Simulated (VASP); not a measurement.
## Ag: single point with PBEsol

Ag:

```xyz
2
Lattice="0.0000 2.8386 2.8386 2.8386 0.0000 2.8386 2.8386 2.8386 0.0000" Properties=species:S:1:pos:R:3 pbc="T T T"
Ag   -0.7097   -0.7097   -0.7097
Ag    0.7097    0.7097    0.7097
```

This isn't the form of Ag at room conditions, which is fcc.

```
Program             : VASP 6.6.1
Task                : single point
Functional          : PBEsol
Potentials or basis : VASP PAW PBE potentials, release 64 (Ag)
Cutoff              : 500 eV
k mesh              : 12 × 12 × 12
Occupations         : fermi-dirac, width 0.05 eV
Spin                : no spin polarisation
```

```
Pressure               : 12.7 GPa
Band gap on the k mesh : zero (bands 11 and 12 overlap by 1.36 eV)
```

Levels at points of the mesh, in eV from the Fermi level:
```tsv
k point	band 8	band 9	band 10	band 11	band 12	band 13	band 14	band 15
(0.00, 0.00, 0.00)	-3.53	-3.53	-2.55	-2.55	10.44	10.44	10.44	10.92
(0.50, 0.00, 0.00)	-3.30	-2.67	-2.67	-1.30	-0.63	7.30	7.30	9.76
(0.50, 0.50, 0.00)	-3.94	-2.51	-2.51	0.28	0.28	3.68	3.68	8.19
```

Run time: 38 s on 1 thread of Intel Xeon 8481C, with other jobs on the host, peak memory 0.2 GiB.

Caveat: the cell stands under pressure; the PAW data sets were made with another functional, which shifts forces and pressure a little.
